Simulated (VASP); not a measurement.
Set up this calculation in VASP 6.6.1, as the native input.

```yaml
Task: single point
Functional: PBE
Potentials_or_basis: VASP PAW PBE potentials, release 64 (La, O)
Cutoff: 600 eV
k_mesh: 9 × 9 × 4
Occupations: gaussian, width 0.02 eV
Spin: no spin polarisation
Dipole_correction: no
Further_INCAR_settings: ALGO = Normal; EDIFF = 1e-06; NBANDS = 28
```

The structure of La2O3 lies in POSCAR:

```
La2O3
1.0
    3.9405743516      0.0000000000      0.0000000000
   -1.9702871758      3.4126374940      0.0000000000
    0.0000000000      0.0000000000      6.1878350477
La O
2 3
Direct
    0.6666666667      0.3333333333      0.7526309809
    0.3333333333      0.6666666667      0.2473690191
    0.6666666667      0.3333333333      0.3546902254
    0.3333333333      0.6666666667      0.6453097746
    0.0000000000      0.0000000000      0.0000000000
```

The input as run:

INCAR

```
SYSTEM = La2O3
PREC = Accurate
ENCUT = 600
EDIFF = 1E-6
ISMEAR = 0
SIGMA = 0.02
LREAL = .FALSE.
LASPH = .TRUE.
NELM = 200
ALGO = Normal
ISIF = 2
LWAVE = .FALSE.
LCHARG = .FALSE.
GGA = PE
NBANDS = 28
GGA_COMPAT = .FALSE.
LMAXMIX = 6
```

KPOINTS

```
regular mesh
0
G
  9 9 4
  0 0 0
```

Potentials or basis: VASP PAW PBE potentials, release 64 (La, O).

Launch:

```console
$ cat potpaw_PBE.64/La/POTCAR potpaw_PBE.64/O/POTCAR > POTCAR
$ mpirun -np 1 vasp_std > vasp.out
```

Results of the run:

| Item | Value |
| --- | --- |
| Pressure | -0.4 GPa |
| Largest force | 0.016 eV/Å |
| Band gap on the k mesh | 3.88 eV (least direct gap 3.98 eV) |

Caveat: spin-orbit coupling is left out, which moves the levels of the heavy elements.

It took 2.2 min on 1 thread of Intel(R) Xeon(R) Processor (Emerald Rapids), with other jobs on the host, peak memory 0.29 GiB.
